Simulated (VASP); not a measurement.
C, 2 atoms in the cell. It takes space group Fd-3m (No. 227, cubic). Conventional cell: a = 3.532 Å, b = 3.532 Å, c = 3.532 Å, α = 90.00°, β = 90.00°, γ = 90.00°. Within 2.0 Å of C (site symmetry -43m) lie 4 C at 1.53 Å. 

| Property | Result |
| --- | --- |
| Program | VASP 6.6.1 |
| Task | single point |
| Functional | LDA |
| Potentials or basis | VASP PAW LDA potentials, release 64 (C) |
| Cutoff | 600 eV |
| k mesh | 10 × 10 × 10 |
| Occupations | gaussian, width 0.1 eV |
| Spin | no spin polarisation |
| Dipole correction | no |
| Further INCAR settings | ALGO = Normal; EDIFF = 1e-06; NBANDS = 11 |

Potentials or basis: VASP PAW LDA potentials, release 64 (C).

Command:

```bash
$ cat potpaw_LDA.64/C/POTCAR > POTCAR
$ mpirun -np 1 vasp_std > vasp.out
```

Hardware: 1 thread of Intel(R) Xeon(R) Processor (Emerald Rapids), with other jobs on the host.

Q: How long does it take, and how much memory?

A: Wall time 5.8 s on 1 thread of Intel(R) Xeon(R) Processor (Emerald Rapids) (shared host), peak memory 0.11 GiB. Counts: scf iterations 11, k points 47.
